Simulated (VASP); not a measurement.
# InSe2 (Pmn2_1) in VASP: notebook

The runs below take InSe2 through single point, with PBEsol.

Program: VASP 6.6.1. These are calculated values, not measurements. Logs are shortened: lines on timing, memory, paths and dates and some standing lists are left out, and cuts for length are marked.

### Step 1. The cell of the first run

The structure is orthorhombic, space group Pmn2_1 (No. 31). Conventional cell: a = 3.833 Å, b = 9.339 Å, c = 3.833 Å, α = 90.00°, β = 90.00°, γ = 90.00°. In (site symmetry m) has 9 Se at 2.78 to 3.54 Å and 4 In at 3.83 Å within 3.9 Å. Se (site symmetry m) has 5 In at 2.78 to 3.16 Å and 12 Se at 3.68 to 4.13 Å within 4.2 Å. Within 3.6 Å of Se (site symmetry m) lie 4 Se at 2.71 Å and 4 In at 3.14 to 3.54 Å.

### Step 2. Single point, PBEsol (atoms displaced along several vibrational modes)

The input, INCAR:

```
SYSTEM = InSe2
PREC = Accurate ; ENCUT = 500
EDIFF = 1E-6 ; ISMEAR = 0
SIGMA = 0.15 ; LREAL = .FALSE.
LASPH = .TRUE. ; NELM = 120
ALGO = Normal ; ISIF = 2
LWAVE = .FALSE. ; LCHARG = .FALSE.
GGA = PS ; NBANDS = 34
GGA_COMPAT = .FALSE.
```

The input, KPOINTS:

```
regular mesh
0
G
  10 10 4
  0 0 0
```

The input, POSCAR:

```
InSe2
1.0
    3.8326248902      0.0000000000      0.0000000000
    0.0000000000      3.8326248902      0.0000000000
    0.0000000000      0.0000000000      9.3391386540
In Se
2 4
Direct
    0.0276266292      0.5000000000      0.7051305665
    0.5276266292      0.0000000000      0.2948694335
    0.0224531907      0.5000000000      0.3669976376
    0.5224531907      0.0000000000      0.6330023624
   -0.0626202686      0.0000000000      0.0038547452
    0.4373797314      0.5000000000     -0.0038547452
```

Potentials or basis: VASP PAW PBE potentials, release 64 (In_d, Se).

On the command line:

```
$ cat potpaw_PBE.64/In_d/POTCAR potpaw_PBE.64/Se/POTCAR > POTCAR
$ mpirun -np 1 vasp_std > vasp.out
```

OUTCAR:

```text
SYSTEM = InSe2
   PREC = Accurate
   ENCUT = 500
   EDIFF = 1E-6
   ISMEAR = 0
   LREAL = .FALSE.
   LASPH = .TRUE.
   NELM = 120
   ISIF = 2
   GGA = PS

 ion  position               nearest neighbor table
   1  0.028  0.500  0.705-   4 2.78   4 2.78   4 2.81   4 2.81   6 3.14   3 3.16   5 3.40   5 3.40

   2  0.528  0.000  0.295-   3 2.78   3 2.78   3 2.81   3 2.81   5 3.14   4 3.16   6 3.40   6 3.40

   3  0.022  0.500  0.367-   2 2.78   2 2.78   2 2.81   2 2.81   1 3.16
   4  0.522  0.000  0.633-   1 2.78   1 2.78   1 2.81   1 2.81   2 3.16
   5  0.937  0.000  0.004-   6 2.71   6 2.71   6 2.71   6 2.71   2 3.14   1 3.40   1 3.40
   6  0.437  0.500  0.996-   5 2.71   5 2.71   5 2.71   5 2.71   1 3.14   2 3.40   2 3.40

  LATTYP: Found a simple tetragonal cell.
 ALAT       =     3.8326248902
 C/A-ratio  =     2.4367473785

  Lattice vectors:

 A1 = (   3.8326248902,   0.0000000000,   0.0000000000)
 A2 = (   0.0000000000,   3.8326248902,   0.0000000000)
 A3 = (   0.0000000000,   0.0000000000,   9.3391386540)

Analysis of symmetry for initial positions (statically):
=====================================================================
 Subroutine PRICEL returns:
 Original cell was already a primitive cell.

 Routine SETGRP: Setting up the symmetry group for a
 simple tetragonal supercell.

 Subroutine GETGRP returns: Found  4 space group operations
 (whereof  2 operations were pure point group operations)
 out of a pool of 16 trial point group operations.

The static configuration has the point symmetry C_1h.
 The point group associated with its full space group is C_2v.

Analysis of symmetry for dynamics (positions and initial velocities):
=====================================================================
 Subroutine PRICEL returns:
 Original cell was already a primitive cell.

 Routine SETGRP: Setting up the symmetry group for a
 simple tetragonal supercell.

 Subroutine GETGRP returns: Found  4 space group operations
 (whereof  2 operations were pure point group operations)
 out of a pool of 16 trial point group operations.

The dynamic configuration has the point symmetry C_1h.
 The point group associated with its full space group is C_2v.

 Subroutine INISYM returns: Found  4 space group operations
 (whereof  2 operations are pure point group operations),
 and found     1 'primitive' translations

----------------------------------------------------------------------------------------

                                     Primitive cell

  volume of cell :     137.1827

  direct lattice vectors                    reciprocal lattice vectors
     3.832624890  0.000000000  0.000000000     0.260917786  0.000000000  0.000000000
     0.000000000  3.832624890  0.000000000     0.000000000  0.260917786  0.000000000
     0.000000000  0.000000000  9.339138654     0.000000000  0.000000000  0.107076256

  length of vectors
     3.832624890  3.832624890  9.339138654     0.260917786  0.260917786  0.107076256

  position of ions in fractional coordinates (direct lattice)
     0.027626629  0.500000000  0.705130567
     0.527626629  0.000000000  0.294869433
     0.022453191  0.500000000  0.366997638
     0.522453191  0.000000000  0.633002362
     0.937379731  0.000000000  0.003854745
     0.437379731  0.500000000  0.996145255

  ion indices of the primitive-cell ions
   primitive index   ion index
                 1           1
                 2           2
                 3           3
                 4           4
                 5           5
                 6           6

----------------------------------------------------------------------------------------

 KPOINTS: regular mesh

Automatic generation of k-mesh.
 Grid dimensions read from file:
 generate k-points for:   10   10    4

 Generating k-lattice:

  Cartesian coordinates                     Fractional coordinates (reciprocal lattice)
     0.026091779  0.000000000  0.000000000     0.100000000  0.000000000  0.000000000
     0.000000000  0.026091779  0.000000000     0.000000000  0.100000000  0.000000000
     0.000000000  0.000000000  0.026769064     0.000000000  0.000000000  0.250000000

  Length of vectors
     0.026091779  0.026091779  0.026769064

  Shift w.r.t. Gamma in fractional coordinates (k-lattice)
     0.000000000  0.000000000  0.000000000

 Subroutine IBZKPT returns following result:
 ===========================================

 Found    108 irreducible k-points:

 Following reciprocal coordinates:
            Coordinates               Weight
  0.000000  0.000000  0.000000      1.000000
  0.100000  0.000000  0.000000      2.000000
  0.000000  0.100000  0.000000      2.000000
  0.200000  0.000000  0.000000      2.000000
  0.000000  0.200000  0.000000      2.000000
  0.300000  0.000000  0.000000      2.000000
[... 16 lines left out ...]
 -0.200000  0.300000  0.000000      4.000000
  0.400000  0.200000  0.000000      4.000000
 [... further k-points ...]
   k-points           NKPTS =    108   k-points in BZ     NKDIM =    108   number of bands    NBANDS=     34
   number of dos      NEDOS =    301   number of ions     NIONS =      6
   total plane-waves  NPLWV =  54880
   dimension x,y,z NGX =    28 NGY =   28 NGZ =   70
   dimension x,y,z NGXF=    56 NGYF=   56 NGZF=  140
   ions per type =               2   4
   NGX,Y,Z   is equivalent  to a cutoff of  12.15, 12.15, 12.46 a.u.
   NGXF,Y,Z  is equivalent  to a cutoff of  24.29, 24.29, 24.92 a.u.
 SYSTEM =  InSe2
   PREC   = accura    normal or accurate (medium, high low for compatibility)
   ISTART =      0    job   : 0-new  1-cont  2-samecut
   ICHARG =      2    charge: 1-file 2-atom 10-const
   ISPIN  =      1    spin polarized calculation?
   LNONCOLLINEAR =      F non collinear calculations
   LSORBIT =      F    spin-orbit coupling
   LASPH  =      T    aspherical Exc in radial PAW
   ENCUT  =  500.0 eV  36.75 Ry    6.06 a.u.   6.99  6.99 17.03*2*pi/ulx,y,z
   NELM   =    120;   NELMIN=  2; NELMDL= -5     # of ELM steps
   EDIFF  = 0.1E-05   stopping-criterion for ELM
   LREAL  =      F    real-space projection
   EDIFFG = 0.1E-04   stopping-criterion for IOM
   NSW    =      0    number of steps for IOM
   IBRION =     -1    ionic relax: 0-MD 1-quasi-New 2-CG
   NFREE  =      0    steps in history (QN), initial steepest desc. (CG)
   ISIF   =      2    stress and relaxation
   ISYM   =      2    0-nonsym 1-usesym 2-fastsym
   POTIM  = 0.5000    time-step for ionic-motion
   TEBEG  =    0.0;   TEEND  =   0.0 temperature during run
   PSTRESS=    0.0 pullay stress
   NELECT =      50.0000    total number of electrons
   NUPDOWN=      -1.0000    fix difference up-down
   EMIN   =  10.00;   EMAX   =-10.00  energy-range for DOS
   EFERMI =   0.00;   METHOD = LEGACY
   ISMEAR =     0;   SIGMA  =   0.15  broadening in eV -4-tet -1-fermi 0-gaus
   EFERMI_NEDOS =   21; number of points for ismear=-14 and -15
   IALGO  =     38    algorithm
   IMIX   =      4    mixing-type and parameters
     AMIX     =   0.40;   BMIX     =  1.00
     AMIX_MAG =   1.60;   BMIX_MAG =  1.00
  volume/ion in A,a.u.               =      22.86       154.29
  Fermi-wavevector in a.u.,A,eV,Ry     =   1.169405  2.209855 18.606082  1.367508
  Thomas-Fermi vector in A             =   2.305878
   LORBIT       =      0    0 simple, 1 ext, 2 COOP (PROOUT), +10 PAW based schemes
   GGA     = PS    functional components
   LHFCALC =     F    Hartree Fock is set to
   AEXX    =    0.0000 exact exchange contribution
   IVDW    =     0    specifies the selected vdW correction
   LEPSILON=     F    determine dielectric tensor
   LRPA    =     F    only Hartree local field effects (RPA)
 non-spin polarized calculation
 Gauss-broadening in eV      SIGMA  =   0.15
  energy-cutoff  :      500.00
  volume of cell :      137.18
 maximum number of plane-waves:      3504
   NGX = 13   NGY = 13   NGZ = 35

 number of electron      50.0000000 magnetization

 Free energy of the ion-electron system (eV)
  ---------------------------------------------------
  ext. energy  EPLUGINS =         0.00000000
  ---------------------------------------------------
  free energy    TOTEN  =       -22.77497303 eV

  energy without entropy =      -22.75012204  energy(sigma->0) =      -22.76254753

 E-fermi :   5.6374     XC(G=0): -10.3336

 val. band max:        5.6270912086   @ k =   0.1000   0.0000   0.5000
 cond. band min:       5.6420181008   @ k =  -0.2000   0.5000   0.0000
 fundamental gap:      0.0149268922
 Fermi energy:         5.6373757504

 k-point     1 :       0.0000    0.0000    0.0000
  band No.  band energies     occupation
      1      -9.8905      2.00000
      2      -9.0892      2.00000
      3      -9.0231      2.00000
      4      -8.8293      2.00000
      5      -8.8246      2.00000
      6      -8.7726      2.00000
[... 26 lines left out ...]
     33      11.6918      0.00000
     34      11.8102      0.00000

 k-point     2 :       0.1000    0.0000    0.0000
  band No.  band energies     occupation
      1      -9.8076      2.00000
      2      -9.0710      2.00000
      3      -8.9984      2.00000
      4      -8.8224      2.00000
      5      -8.8176      2.00000
      6      -8.7752      2.00000
[... 26 lines left out ...]
     33      11.6336      0.00000
     34      11.7331      0.00000

 k-point     3 :       0.0000    0.1000    0.0000
  band No.  band energies     occupation
      1      -9.8076      2.00000
      2      -9.0709      2.00000
      3      -8.9984      2.00000
      4      -8.8226      2.00000
      5      -8.8177      2.00000
      6      -8.7787      2.00000
[... 26 lines left out ...]
     33      11.4517      0.00000
     34      11.9559      0.00000
[... 704 lines left out ...]
 k-point    23 :      -0.2000    0.3000    0.0000
  band No.  band energies     occupation
      1      -9.0282      2.00000
      2      -9.0154      2.00000
      3      -8.9808      2.00000
      4      -8.8215      2.00000
      5      -8.8040      2.00000
      6      -8.8039      2.00000
[... 26 lines left out ...]
     33      10.9066      0.00000
     34      12.1192      0.00000

 k-point    24 :       0.4000    0.2000    0.0000
  band No.  band energies     occupation
      1      -9.0428      2.00000
      2      -9.0327      2.00000
      3      -8.8760      2.00000
      4      -8.8275      2.00000
      5      -8.8195      2.00000
      6      -8.8161      2.00000
[... 26 lines left out ...]
     33      11.2750      0.00000
     34      11.6700      0.00000

 [... further k-points ...]

------------------------ aborting loop because EDIFF is reached ----------------------------------------

  FORCE on cell =-STRESS in cart. coord.  units (eV):
  Direction    XX          YY          ZZ          XY          YZ          ZX
  --------------------------------------------------------------------------------------
  -------------------------------------------------------------------------------------
  Total       -0.2851152      0.6493810      0.1938898      0.0000000      0.0000000      0.0000000
  in kB       -3.3299023      7.5842157      2.2644676      0.0000000      0.0000000      0.0000000
  external PRESSURE =       2.1729270 kB  Pullay stress =       0.0000000 kB

 VOLUME and BASIS-vectors are now :
 -----------------------------------------------------------------------------
  energy-cutoff  :      500.00
  volume of cell :      137.18
      direct lattice vectors                 reciprocal lattice vectors
     3.832624890  0.000000000  0.000000000     0.260917786  0.000000000  0.000000000
     0.000000000  3.832624890  0.000000000     0.000000000  0.260917786  0.000000000
     0.000000000  0.000000000  9.339138654     0.000000000  0.000000000  0.107076256

 POSITION                                       TOTAL-FORCE (eV/Angst)
 -----------------------------------------------------------------------------------
      0.10588      1.91631      6.58531         0.038929      0.000000      0.000060
      2.02219      0.00000      2.75383         0.038929      0.000000     -0.000060
      0.08605      1.91631      3.42744         0.054063      0.000000     -0.006874
      2.00237      0.00000      5.91170         0.054063      0.000000      0.006874
      3.59262      0.00000      0.03600        -0.092992      0.000000      0.101002
      1.67631      1.91631      9.30314        -0.092992      0.000000     -0.101002
 -----------------------------------------------------------------------------------
    total drift:                               -0.000589      0.000000     -0.000003

  FREE ENERGIE OF THE ION-ELECTRON SYSTEM (eV)
  ---------------------------------------------------
  free  energy   TOTEN  =       -22.7749730291 eV

  energy  without entropy=      -22.7501220394  energy(sigma->0) =      -22.76254753
```

Run time: 4.8 min. Hardware: 1 thread of Oxide Virtual Turin-like, shared host; peak memory 0.45 GiB.

Results:

| Item | Value |
| --- | --- |
| Free energy | -22.7750 eV |
| Pressure | 0.2 GPa |
| Largest force | 0.137 eV/Å |
| Band gap on the k mesh | zero (bands 25 and 26 overlap by 2.13 eV) |

Forces in eV/Å, atoms in the order of the input:
```
In   0.039  0.000  0.000
In   0.039  0.000  0.000
Se   0.054  0.000 -0.007
Se   0.054  0.000  0.007
Se  -0.093  0.000  0.101
Se  -0.093  0.000 -0.101
```

Levels at points of the mesh, in eV from the Fermi level:
```csv
k point,band 23,band 24,band 25,band 26,band 27,band 28
"(0.00, 0.00, 0.00)",-1.81,-1.79,0.20,0.70,2.94,3.01
"(0.50, 0.00, 0.00)",-1.27,-1.27,-0.99,-0.99,1.87,1.87
"(0.00, 0.50, 0.00)",-1.41,-1.41,-0.99,-0.99,1.98,1.98
"(0.50, 0.50, 0.00)",-1.61,-1.61,-1.03,-1.03,2.62,2.62
"(0.00, 0.00, 0.50)",-1.71,-0.93,0.15,0.74,2.00,2.97
"(0.50, 0.00, 0.50)",-1.00,-1.00,-0.88,-0.88,1.18,1.18
"(0.00, 0.50, 0.50)",-1.05,-1.05,-0.96,-0.96,1.29,1.29
"(0.50, 0.50, 0.50)",-2.16,-2.16,-1.24,-1.24,3.54,3.54
```

Caveat: the cell differs from its parent crystal (atoms displaced along several vibrational modes); the PAW data sets were made with another functional, which shifts forces and pressure a little; spin-orbit coupling is left out, which moves the levels of the heavy elements.

### Step 3. Single point, PBEsol (atoms displaced along several vibrational modes)

The input, INCAR:

```
PREC = Accurate ; ENCUT = 500
EDIFF = 1E-6 ; ISMEAR = 0
SIGMA = 0.15 ; LREAL = False
LASPH = True ; NELM = 120
ALGO = Normal ; ISIF = 2
LWAVE = False ; LCHARG = True
GGA = PS ; LELF = True
LVHAR = True ; NBANDS = 34
GGA_COMPAT = False
```

The input, KPOINTS:

```
regular mesh
0
Gamma
  10 10 4
```

POSCAR: that of step 2 with these lines changed.

```diff
@@ -12,3 +12,3 @@
     0.5224531907      0.0000000000      0.6330023624
-   -0.0626202686      0.0000000000      0.0038547452
-    0.4373797314      0.5000000000     -0.0038547452
+   -0.0626202686      0.0000000000      0.0154189808
+    0.4373797314      0.5000000000     -0.0154189808
```

Potentials or basis: VASP PAW PBE potentials, release 64 (In_d, Se).

On the command line:

```
$ cat potpaw_PBE.64/In_d/POTCAR potpaw_PBE.64/Se/POTCAR > POTCAR
$ mpirun -np 1 vasp_std > vasp.out
```

It took 8.2 min on 1 thread of Oxide Virtual Turin-like, shared host; peak memory 0.45 GiB.

It converged, with:

```
Free energy            : -22.7817 eV
Pressure               : 0.2 GPa
Largest force          : 0.140 eV/Å
Band gap on the k mesh : zero (bands 25 and 26 overlap by 2.16 eV)
```

Forces in eV/Å, atoms in the order of the input:
```
In   0.022  0.000 -0.049
In   0.022  0.000  0.049
Se   0.092  0.000  0.025
Se   0.092  0.000 -0.025
Se  -0.114  0.000 -0.082
Se  -0.114  0.000  0.082
```

Stress tensor (GPa, compression positive):
```
-0.97  0.00  0.00
 0.00  1.03  0.00
 0.00  0.00  0.55
```

Levels at points of the mesh, in eV from the Fermi level:
```tsv
k point	band 23	band 24	band 25	band 26	band 27	band 28
(0.00, 0.00, 0.00)	-1.82	-1.80	0.09	0.69	2.62	2.83
(0.50, 0.00, 0.00)	-0.98	-0.98	-0.94	-0.94	1.74	1.74
(0.00, 0.50, 0.00)	-1.32	-1.32	-0.99	-0.99	2.14	2.14
(0.50, 0.50, 0.00)	-1.66	-1.66	-1.01	-1.01	2.26	2.26
(0.00, 0.00, 0.50)	-1.70	-0.89	-0.11	0.73	2.11	2.71
(0.50, 0.00, 0.50)	-0.99	-0.99	-0.66	-0.66	1.08	1.08
(0.00, 0.50, 0.50)	-1.11	-1.11	-0.99	-0.99	1.47	1.47
(0.50, 0.50, 0.50)	-2.20	-2.20	-1.28	-1.28	3.15	3.15
```

Caveat: the cell differs from its parent crystal (atoms displaced along several vibrational modes); the PAW data sets were made with another functional, which shifts forces and pressure a little; spin-orbit coupling is left out, which moves the levels of the heavy elements.

[end of part 1 of 2]

The gap in the log of VASP goes by the Fermi energy; the results here count the filled bands.